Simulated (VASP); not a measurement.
# Zn17GaO18 (a cell with a defect) in VASP: a series of runs

The runs below take Zn17GaO18 (a cell with a defect) through single point, relaxation of the atoms, with PBE.

Everything below comes from runs of VASP 6.6.1. Logs are shortened: lines on timing, memory, paths and dates and some standing lists are left out, and cuts for length are marked.

## (1) The cell of the first run

The cell holds a defect, 36 atoms: a = 7.764 Å, b = 7.764 Å, c = 7.764 Å, α = 78.63°, β = 78.63°, γ = 78.63°.

## (2) Single point, PBE

Contents of INCAR:

```
SYSTEM = Zn17GaO18
ALGO = Normal
EDIFF = 1E-6
ENCUT = 520
GGA = PE
ISIF = 2
ISMEAR = 0
LASPH = .TRUE.
LCHARG = .TRUE.
LELF = .TRUE.
LREAL = Auto
LUSENCCL = .FALSE.
LVHAR = .TRUE.
LWAVE = .FALSE.
NBANDS = 186
NELECT = 324.0
NELM = 80
PREC = Accurate
SIGMA = 0.02
```

Contents of KPOINTS:

```
Automatic mesh
0
Gamma
  2 2 2
  0.5 0.5 0.5
```

Contents of POSCAR:

```
Zn17GaO18
1.0
   -0.0000000001     -5.6800656690     -5.2931776513
   -4.9190811645      2.8400328345     -5.2931776513
    4.9190811645      2.8400328344     -5.2931776513
Ga Zn O
1 17 18
Direct
    0.3889454864      0.0556121531      0.0556121531
    0.0518784555      0.3895585435      0.0562043031
    0.3895376365      0.7185451221      0.3895585435
    0.3895376365      0.3895585435      0.7185451221
    0.0518784555      0.0562043031      0.3895585435
    0.7228918768      0.7185451221      0.0562043031
    0.7223507626      0.3890174293      0.3890174293
    0.0539401201      0.7206067868      0.7206067868
    0.7228918768      0.0562043031      0.7185451221
    0.4459679821      0.4454071840      0.1126346487
    0.1098384216      0.7765050882      0.1134478128
    0.4459679821      0.1126346487      0.4454071840
    0.4467811462      0.7765050882      0.7765050882
    0.1101311619      0.4441496929      0.4441496929
    0.7787405173      0.1126346487      0.1126346487
    0.7774830262      0.7767978286      0.4441496929
    0.1098384216      0.1134478128      0.7765050882
    0.7774830262      0.4441496929      0.7767978286
    0.2692321817      0.9358988484      0.9358988484
    0.9287539674      0.2616321725      0.9292503375
    0.2625836708      0.5954206340      0.2616321725
    0.2625836708      0.2616321725      0.5954206340
    0.9287539674      0.9292503375      0.2616321725
    0.5949655059      0.5954206340      0.9292503375
    0.5953057232      0.2619723898      0.2619723898
    0.9285942441      0.5952609107      0.5952609107
    0.5949655059      0.9292503375      0.5954206340
    0.3211997589      0.3047768484      0.9878664256
    0.9858753347      0.6525420014      0.9842962219
    0.3211997589      0.9878664256      0.3047768484
    0.3176295553      0.6525420014      0.6525420014
    0.9849925362      0.3173842221      0.3173842221
    0.6381101817      0.9878664256      0.9878664256
    0.6507175555      0.6516592028      0.3173842221
    0.9858753347      0.9842962219      0.6525420014
    0.6507175555      0.3173842221      0.6516592028
```

Potentials or basis: VASP PAW PBE potentials, release 64 (Ga_d, Zn, O).

Run with:

```bash
> cat potpaw_PBE.64/Ga_d/POTCAR potpaw_PBE.64/Zn/POTCAR potpaw_PBE.64/O/POTCAR > POTCAR
> mpirun -np 1 vasp_std > vasp.out
```

OUTCAR:

```text
SYSTEM = Zn17GaO18
   EDIFF = 1E-6
   ENCUT = 520
   GGA = PE
   ISIF = 2
   ISMEAR = 0
   LASPH = .TRUE.
   LREAL = Auto
   NELECT = 324.0
   NELM = 80
   PREC = Accurate

 ion  position               nearest neighbor table
   1  0.389  0.056  0.056-  30 1.90  28 1.90  33 1.90  19 1.90
   2  0.052  0.390  0.056-  32 1.99  29 2.00  20 2.00  28 2.06
   3  0.390  0.719  0.390-  34 1.99  31 2.00  21 2.00  30 2.06
   4  0.390  0.390  0.719-  36 1.99  31 2.00  22 2.00  28 2.06
   5  0.052  0.056  0.390-  32 1.99  35 2.00  23 2.00  30 2.06
   6  0.723  0.719  0.056-  34 1.99  29 2.00  24 2.00  33 2.06
[... 28 lines left out ...]
  35  0.986  0.984  0.653-  17 2.00   9 2.00   5 2.00   8 2.00
  36  0.651  0.317  0.652-   9 1.99   4 1.99   7 2.00  18 2.00

  LATTYP: Found a trigonal (rhomboedric) cell.
 ALAT       =     7.7640759690
 COS(alpha) =     0.1971795618

  Lattice vectors:

 A1 = (  -0.0000000001,  -5.6800656690,  -5.2931776513)
 A2 = (  -4.9190811645,   2.8400328345,  -5.2931776513)
 A3 = (   4.9190811645,   2.8400328344,  -5.2931776513)

Analysis of symmetry for initial positions (statically):
=====================================================================
 Subroutine PRICEL returns:
 Original cell was already a primitive cell.

 Routine SETGRP: Setting up the symmetry group for a
 trigonal (rhombohedral) supercell.

 Subroutine GETGRP returns: Found  6 space group operations
 (whereof  2 operations were pure point group operations)
 out of a pool of 12 trial point group operations.

The static configuration has the point symmetry C_1h.
 The point group associated with its full space group is C_3v.

Analysis of symmetry for dynamics (positions and initial velocities):
=====================================================================
 Subroutine PRICEL returns:
 Original cell was already a primitive cell.

 Routine SETGRP: Setting up the symmetry group for a
 trigonal (rhombohedral) supercell.

 Subroutine GETGRP returns: Found  6 space group operations
 (whereof  2 operations were pure point group operations)
 out of a pool of 12 trial point group operations.

The dynamic configuration has the point symmetry C_1h.
 The point group associated with its full space group is C_3v.

 Subroutine INISYM returns: Found  6 space group operations
[... 151 lines left out ...]
   TEBEG  =    0.0;   TEEND  =   0.0 temperature during run
   PSTRESS=    0.0 pullay stress
   NELECT =     324.0000    total number of electrons
   NUPDOWN=      -1.0000    fix difference up-down
   EMIN   =  10.00;   EMAX   =-10.00  energy-range for DOS
   EFERMI =   0.00;   METHOD = LEGACY
   ISMEAR =     0;   SIGMA  =   0.02  broadening in eV -4-tet -1-fermi 0-gaus
   EFERMI_NEDOS =   21; number of points for ismear=-14 and -15
   IALGO  =     38    algorithm
   IMIX   =      4    mixing-type and parameters
     AMIX     =   0.40;   BMIX     =  1.00
     AMIX_MAG =   1.60;   BMIX_MAG =  1.00
  volume/ion in A,a.u.               =      12.32        83.17
  Fermi-wavevector in a.u.,A,eV,Ry     =   1.474229  2.785888 29.570219  2.173350
  Thomas-Fermi vector in A             =   2.589025
   LORBIT       =      0    0 simple, 1 ext, 2 COOP (PROOUT), +10 PAW based schemes
   GGA     = PE    functional components
   LHFCALC =     F    Hartree Fock is set to
   AEXX    =    0.0000 exact exchange contribution
   IVDW    =     0    specifies the selected vdW correction
   LEPSILON=     F    determine dielectric tensor
   LRPA    =     F    only Hartree local field effects (RPA)
 non-spin polarized calculation
 Gauss-broadening in eV      SIGMA  =   0.02
  energy-cutoff  :      520.00
  volume of cell :      443.69
 maximum number of plane-waves:     11981
 NGX is ok and might be reduce to    60

 number of electron     323.9999906 magnetization

 Free energy of the ion-electron system (eV)
  ---------------------------------------------------
  ext. energy  EPLUGINS =         0.00000000
  ---------------------------------------------------
  free energy    TOTEN  =      -165.78782931 eV

  energy without entropy =     -165.78782931  energy(sigma->0) =     -165.78782931

 E-fermi :   1.0467     XC(G=0): -10.7096

 val. band max:        0.9002136063   @ k =   0.2500   0.2500   0.2500
 cond. band min:       2.8418544808   @ k =   0.2500   0.2500   0.2500
 fundamental gap:      1.9416408745
 Fermi energy:         1.0466685551

 k-point     1 :       0.2500    0.2500    0.2500
  band No.  band energies     occupation
      1     -17.0052      2.00000
      2     -16.6634      2.00000
      3     -16.6523      2.00000
      4     -16.6523      2.00000
      5     -16.4309      2.00000
      6     -16.2309      2.00000
[... 166 lines left out ...]
    173       6.6055      0.00000
    174       8.0626      0.00000

 k-point     2 :      -0.2500    0.2500    0.2500
  band No.  band energies     occupation
      1     -16.9914      2.00000
      2     -16.6877      2.00000
      3     -16.6547      2.00000
      4     -16.6436      2.00000
      5     -16.4187      2.00000
      6     -16.2840      2.00000
[... 166 lines left out ...]
    173       6.9758      0.00000
    174       7.3811      0.00000
 [bands above 174 left out]

------------------------ aborting loop because EDIFF is reached ----------------------------------------

  FORCE on cell =-STRESS in cart. coord.  units (eV):
  Direction    XX          YY          ZZ          XY          YZ          ZX
  --------------------------------------------------------------------------------------
  -------------------------------------------------------------------------------------
  Total       -5.7155067     -5.7155067     -5.8032939     -0.0000000     -0.0000000     -0.0000000
  in kB      -20.6390760    -20.6390760    -20.9560814     -0.0000000     -0.0000000     -0.0000000
  external PRESSURE =     -20.7447444 kB  Pullay stress =       0.0000000 kB

 VOLUME and BASIS-vectors are now :
 -----------------------------------------------------------------------------
  energy-cutoff  :      520.00
  volume of cell :      443.69
      direct lattice vectors                 reciprocal lattice vectors
    -0.000000000 -5.680065669 -5.293177651    -0.000000000 -0.117369535 -0.062974144
    -4.919081164  2.840032835 -5.293177651    -0.101644999  0.058684768 -0.062974144
     4.919081164  2.840032834 -5.293177651     0.101644999  0.058684768 -0.062974144

 POSITION                                       TOTAL-FORCE (eV/Angst)
 -----------------------------------------------------------------------------------
     -0.00000     -1.89336     -2.64749        -0.000000     -0.000000     -0.000997
     -1.63980      0.97131     -2.63410        -0.006111     -0.010336     -0.007878
     -1.61831      0.93445     -7.92728        -0.005896      0.010460     -0.007878
      1.61831      0.93445     -7.92728         0.005896      0.010460     -0.007878
      1.63980      0.97131     -2.63410         0.006111     -0.010336     -0.007878
     -3.25811     -1.90576     -7.92728        -0.012007     -0.000124     -0.007878
[... 28 lines left out ...]
     -1.63193     -0.95116    -13.88249         0.004709     -0.002719      0.003223
      1.64433     -0.94400     -8.57368        -0.001878     -0.001084     -0.000370
 -----------------------------------------------------------------------------------
    total drift:                               -0.000003      0.000005      0.054665

  FREE ENERGIE OF THE ION-ELECTRON SYSTEM (eV)
  ---------------------------------------------------
  free  energy   TOTEN  =      -165.7878293111 eV

  energy  without entropy=     -165.7878293111  energy(sigma->0) =     -165.78782931
```

Wall time 1.7 min (1 × NVIDIA H100 80GB with 1 thread of AMD EPYC 7R13 (Zen 3), shared host); peak memory 1.5 GiB.

What came out:

```
Free energy   : -165.7878 eV
Largest force : 0.014 eV/Å
```

Forces on the atoms (eV/Å):
```
Ga   0.000  0.000 -0.001
Zn  -0.006 -0.010 -0.008
Zn  -0.006  0.010 -0.008
Zn   0.006  0.010 -0.008
Zn   0.006 -0.010 -0.008
Zn  -0.012  0.000 -0.008
Zn   0.000  0.000 -0.004
Zn   0.000  0.000 -0.005
Zn   0.012  0.000 -0.008
Zn  -0.001  0.000  0.011
Zn  -0.010 -0.006 -0.006
Zn   0.001  0.000  0.011
Zn   0.000  0.012 -0.006
Zn   0.000 -0.001  0.000
Zn   0.000 -0.001  0.011
Zn  -0.001  0.001  0.000
Zn   0.010 -0.006 -0.006
Zn   0.001  0.001  0.000
O    0.000  0.000  0.012
O   -0.001 -0.001  0.006
O    0.000  0.001  0.006
O    0.000  0.001  0.006
O    0.001 -0.001  0.006
O   -0.001  0.000  0.006
O    0.000  0.000  0.004
O    0.000  0.000  0.005
O    0.001  0.000  0.006
O   -0.003  0.002 -0.008
O   -0.005 -0.003  0.003
O    0.003  0.002 -0.008
O    0.000  0.005  0.003
O    0.000  0.002  0.000
O    0.000 -0.004 -0.008
O    0.002 -0.001  0.000
O    0.005 -0.003  0.003
O   -0.002 -0.001  0.000
```

Levels at points of the mesh, in eV from the Fermi level:
```tsv
k point	band 158	band 159	band 160	band 161	band 162	band 163	band 164	band 165	band 166	band 167
(0.25, 0.25, 0.25)	-0.60	-0.60	-0.60	-0.15	-0.15	1.80	4.02	4.13	4.13	4.47
```

Caveat: the cell carries a net charge on a neutralising background, which shifts energy and pressure; the cell is charged against a uniform background, so pressure and absolute levels hang on convention.

## (3) Single point, PBE, collinear spin

Contents of INCAR:

```
ALGO     = Normal         # electronic algorithm
EDIFF    = 1E-6           # SCF threshold, eV
ENCUT    = 520            # plane-wave cutoff, eV
GGA      = PE             # functional
ISIF     = 2              # what is computed and relaxed
ISMEAR   = 0              # smearing method
ISPIN    = 2              # spin polarisation
LASPH    = T              # aspherical terms in the spheres
LCHARG   = F              # write CHGCAR
LORBIT   = 11             # projections on sites
LREAL    = Auto         
LUSENCCL = F            
LWAVE    = F              # write WAVECAR
MAGMOM   = 0.2 0 0 0 0 0 0 0 0 0 0 0 0 0 0 0 0 0 0.2 0 0 0 0 0 0 0 0 0.2 0 0.2 0 0 0.2 0 0 0 # initial moments
NBANDS   = 190            # bands
NELM     = 150            # most SCF steps
PREC     = Accurate       # precision mode
SIGMA    = 0.02           # smearing width, eV
```

KPOINTS is that of step 2.

Contents of POSCAR:

```
Zn17GaO18
1.0
   -0.0000000001     -5.6800656690     -5.2931776513
   -4.9190811645      2.8400328345     -5.2931776513
    4.9190811645      2.8400328344     -5.2931776513
Ga Zn O
1 17 18
Direct
    0.3889086148      0.0555752815      0.0555752815
    0.0523303565      0.3894983391      0.0560312199
    0.3893645532      0.7189970231      0.3894983391
    0.3893645532      0.3894983391      0.7189970231
    0.0523303565      0.0560312199      0.3894983391
    0.7228316724      0.7189970231      0.0560312199
    0.7223181404      0.3889848070      0.3889848070
    0.0540205320      0.7206871986      0.7206871986
    0.7228316724      0.0560312199      0.7189970231
    0.4458079082      0.4452772158      0.1124745748
    0.1098306439      0.7764973106      0.1131792637
    0.4458079082      0.1124745748      0.4452772158
    0.4465125971      0.7764973106      0.7764973106
    0.1101383491      0.4440809236      0.4440809236
    0.7786105492      0.1124745748      0.1124745748
    0.7774142569      0.7768050158      0.4440809236
    0.1098306439      0.1131792637      0.7764973106
    0.7774142569      0.4440809236      0.7768050158
    0.2689805354      0.9356472021      0.9356472021
    0.9286312766      0.2619033732      0.9292051227
    0.2625384560      0.5952979432      0.2619033732
    0.2625384560      0.2619033732      0.5952979432
    0.9286312766      0.9292051227      0.2619033732
    0.5952367065      0.5952979432      0.9292051227
    0.5955065603      0.2621732269      0.2621732269
    0.9285288507      0.5951955174      0.5951955174
    0.5952367065      0.9292051227      0.5952979432
    0.3212217215      0.3052695921      0.9878883882
    0.9857289255      0.6523955922      0.9844217708
    0.3212217215      0.9878883882      0.3052695921
    0.3177551042      0.6523955922      0.6523955922
    0.9848373593      0.3174401306      0.3174401306
    0.6386029254      0.9878883882      0.9878883882
    0.6507734639      0.6515040259      0.3174401306
    0.9857289255      0.9844217708      0.6523955922
    0.6507734639      0.3174401306      0.6515040259
```

Potentials or basis: VASP PAW PBE potentials, release 64 (Ga_d, Zn, O).

Run with:

```bash
> cat potpaw_PBE.64/Ga_d/POTCAR potpaw_PBE.64/Zn/POTCAR potpaw_PBE.64/O/POTCAR > POTCAR
> mpirun -np 1 vasp_std > vasp.out
```

Wall time 3.2 min (1 × NVIDIA H100 80GB with 1 thread of AMD EPYC 7R13 (Zen 3), shared host); peak memory 1.6 GiB.

It converged, with:

| Item | Value |
| --- | --- |
| Free energy | -162.7696 eV |
| Pressure | 1.7 GPa |
| Largest force | 0.018 eV/Å |
| Net moment | 0.47 μB per cell |
| Valence electrons inside the program's atomic spheres | Ga 11.73; Zn 10.78, 10.80, 10.79 (each value once); O 5.00, 4.99 (each value once) |

Forces on the atoms (eV/Å):
```
Ga   0.000  0.000  0.007
Zn  -0.011 -0.005 -0.003
Zn   0.001  0.012 -0.003
Zn  -0.001  0.012 -0.003
Zn   0.011 -0.005 -0.003
Zn  -0.010 -0.007 -0.003
Zn   0.000  0.000 -0.008
Zn   0.000  0.000 -0.009
Zn   0.010 -0.007 -0.003
Zn  -0.009  0.005  0.007
Zn  -0.010 -0.006 -0.002
Zn   0.009  0.005  0.007
Zn   0.000  0.012 -0.002
Zn   0.000  0.000 -0.002
Zn   0.000 -0.011  0.007
Zn   0.000  0.000 -0.002
Zn   0.010 -0.006 -0.002
Zn   0.000  0.000 -0.002
O    0.000  0.000 -0.004
O    0.008 -0.010  0.007
O   -0.013 -0.002  0.007
O    0.013 -0.002  0.007
O   -0.008 -0.010  0.007
O   -0.005  0.012  0.007
O    0.000  0.000  0.018
O    0.000  0.000  0.004
O    0.005  0.012  0.007
O    0.003 -0.002 -0.005
O   -0.012 -0.007 -0.002
O   -0.003 -0.002 -0.005
O    0.000  0.014 -0.002
O    0.000 -0.007 -0.005
O    0.000  0.004 -0.005
O   -0.006  0.004 -0.005
O    0.012 -0.007 -0.002
O    0.006  0.004 -0.005
```

Stress tensor (GPa, compression positive):
```
1.56 0.00 0.00
0.00 1.56 0.00
0.00 0.00 1.92
```

Levels at points of the mesh, in eV from the Fermi level:
Spin up:
```tsv
k point	band 159	band 160	band 161	band 162	band 163	band 164	band 165	band 166	band 167	band 168
(0.25, 0.25, 0.25)	-2.76	-2.76	-2.31	-2.31	-0.41	1.80	1.92	1.92	2.26	2.56
```
Spin down:
```
           k point  band 159  band 160  band 161  band 162  band 163  band 164  band 165  band 166
(0.25, 0.25, 0.25)     -2.74     -2.74     -2.29     -2.29     -0.38      1.83      1.96      1.96
```

Caveat: the k points lie up to 0.42 Å⁻¹ apart.

## (4) Relaxation of the atoms, PBE

Contents of INCAR:

```
ALGO = Normal
EDIFF = 1E-6
EDIFFG = -0.03
ENCUT = 520
GGA = PE
IBRION = 2
ISIF = 2
ISMEAR = 0
LASPH = T
LCHARG = F
LREAL = Auto
LUSENCCL = F
LWAVE = F
NELECT = 324.0
NELM = 60
NSW = 60
PREC = Accurate
SIGMA = 0.02
```

KPOINTS is that of step 3.

POSCAR is that of step 3.

Run with:

```bash
> cat potpaw_PBE.64/Ga_d/POTCAR potpaw_PBE.64/Zn/POTCAR potpaw_PBE.64/O/POTCAR > POTCAR
> mpirun -np 1 vasp_std > vasp.out
```

It took 2.7 min on 1 × NVIDIA H100 80GB with 1 thread of AMD EPYC 7R13 (Zen 3), shared host; peak memory 1.5 GiB.

It converged, with:

- Free energy: -165.7878 eV
- Energy gained by relaxing: 0.0 meV/atom
- Ionic steps: 2
- Largest force after relaxing: 0.014 eV/Å

Forces in eV/Å, atoms in the order of the input:
```
Ga   0.000  0.000  0.002
Zn  -0.005 -0.001  0.002
Zn   0.002  0.005  0.002
Zn  -0.002  0.005  0.002
Zn   0.005 -0.001  0.002
Zn  -0.003 -0.004  0.002
Zn   0.000  0.000  0.000
Zn   0.000  0.000  0.000
Zn   0.003 -0.004  0.002
Zn  -0.001  0.000 -0.003
Zn  -0.008 -0.005 -0.011
Zn   0.001  0.000 -0.003
Zn   0.000  0.009 -0.011
Zn   0.000 -0.006 -0.006
Zn   0.000 -0.001 -0.003
Zn  -0.005  0.003 -0.006
Zn   0.008 -0.005 -0.011
Zn   0.005  0.003 -0.006
O    0.000  0.000  0.005
O    0.002 -0.002  0.005
O   -0.003  0.000  0.005
O    0.003  0.000  0.005
O   -0.002 -0.002  0.005
O   -0.001  0.003  0.005
O    0.000  0.000  0.005
O    0.000  0.000  0.004
O    0.001  0.003  0.005
O   -0.005  0.003  0.002
O   -0.007 -0.004  0.002
O    0.005  0.003  0.002
O    0.000  0.008  0.002
O    0.000  0.004 -0.002
O    0.000 -0.006  0.002
O    0.003 -0.002 -0.002
O    0.007 -0.004  0.002
O   -0.003 -0.002 -0.002
```

The path:
| step | energy change (eV) | largest force (eV/Å) | pressure (GPa) |
| --- | --- | --- | --- |
| 1 | 0.0000 | 0.0772 | -2.10 |
| 2 | -0.0015 | 0.0145 | -2.06 |

Final structure:
```xyz
36
Lattice="0.0000 -5.6801 -5.2932 -4.9191 2.8400 -5.2932 4.9191 2.8400 -5.2932" Properties=species:S:1:pos:R:3 pbc="T T T"
Ga    0.0000   -1.8934   -2.6471
Zn   -1.6398    0.9699   -2.6349
Zn   -1.6195    0.9352   -7.9281
Zn    1.6195    0.9352   -7.9281
Zn    1.6398    0.9699   -2.6349
Zn   -3.2594   -1.9051   -7.9281
Zn    0.0000   -1.8934   -7.9420
Zn    0.0000    3.7867   -7.9143
Zn    3.2594   -1.9051   -7.9281
Zn   -1.6369   -0.9483   -5.3142
Zn   -3.2615    1.9037   -5.2911
Zn    1.6369   -0.9483   -5.3142
Zn    0.0000    1.8727  -10.5842
Zn    0.0000    1.8977   -5.2842
Zn    0.0000   -3.7835   -5.3142
Zn   -1.6359   -0.9488  -10.5774
Zn    3.2615    1.9037   -5.2911
Zn    1.6359   -0.9488  -10.5774
O     0.0000    3.7867  -11.3323
O     3.2838   -1.8933  -11.2198
O    -1.6419    0.9429   -5.9266
O     1.6419    0.9429   -5.9266
O    -3.2838   -1.8933  -11.2198
O     1.6419    0.9505  -11.2198
O     0.0000   -1.8934   -5.9247
O     0.0000   -1.8934  -11.2167
O    -1.6419    0.9505  -11.2198
O     3.3608    1.8464   -8.5436
O     1.6322   -0.9510  -13.8818
O    -3.3608    1.8464   -8.5436
O     0.0000    1.9021   -8.5887
O     0.0000   -3.7925   -8.5731
O     0.0000    1.9873  -13.8368
O    -1.6447   -0.9438   -8.5731
O    -1.6322   -0.9510  -13.8818
O     1.6447   -0.9438   -8.5731
```

Levels at points of the mesh, in eV from the Fermi level:
```
           k point  band 160  band 161  band 162  band 163  band 164  band 165
(0.25, 0.25, 0.25)     -0.58     -0.13     -0.13      1.81      4.03      4.15
```

Caveat: the cell carries a net charge on a neutralising background, which shifts energy and pressure; the cell is charged against a uniform background, so pressure and absolute levels hang on convention.
